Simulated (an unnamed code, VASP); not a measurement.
Al5InAs6 in VASP and in the unnamed code

```
Al In As
1.0
     3.34806    1.93300    6.35647
    -3.34806    1.93300    6.35647
     0.00000   -3.86600    6.35647
Al In As
5 1 6
Direct
  0.83314 0.16647 0.49980
  0.16647 0.49980 0.83314
  0.49980 0.83314 0.16647
  0.99980 0.99980 0.99980
  0.66647 0.66647 0.66647
  0.33314 0.33314 0.33314
  0.70836 0.04170 0.37503
  0.04170 0.37503 0.70836
  0.37503 0.70836 0.04170
  0.87503 0.87503 0.87503
  0.20836 0.20836 0.20836
  0.54170 0.54170 0.54170
```

Alike in both runs: task relaxation of cell and atoms; functional PBE; k mesh 3 × 3 × 3; occupations gaussian, width 0.1 eV; no spin polarisation.

|  | VASP | unnamed code |
| --- | --- | --- |
| version | VASP 6.6.1 | unnamed code |
| potentials or method | VASP PAW PBE potentials, release 64 (Al, In_d, As) | scalar-relativistic, plane waves, PAW |
| plane-wave cutoff (eV) | 600 | 420 |
| valence electrons in the cell | 58 | 118 |

VASP gave:

```
gap on the k mesh at the Fermi level, each at its own relaxed structure (eV)  : 1.33
relaxed volume (Å³/atom)                                                      : 24.42
relaxed length of the cell vector where the two differ most in proportion (Å) : 7.878
```

Task: Which values does the unnamed code return?

Result: gap on the k mesh at the Fermi level, each at its own relaxed structure (eV): 1.35; relaxed volume (Å³/atom): 24.32; relaxed length of the cell vector where the two differ most in proportion (Å): 7.871.

VASP's potentials hold 58 valence electrons a cell and the unnamed code's 118, so a difference there can come from the potentials and not from the codes.

Noted on VASP's run: the volume moved by over 15 %.

How long it took:

|  | VASP | unnamed code |
| --- | --- | --- |
| wall time | not given | 15 s |
| run on | 1 core | 4 threads |
| processor | AMD EPYC 9R45 (Zen 5) | Arm Neoverse V2 |
| launch command | `mpirun -np 1 vasp_std > vasp.out` | `dft run input.yaml --threads 4 --pin off --max-ram 8192MiB --backend cpu --events-out ev --progress --plain --runs-dir out` |

Each time is that of a single run on a shared host, so it is rough. The unnamed code's time covers its whole relaxation, of 5 steps. The unnamed code was a development build. These times show the scale of the cost.
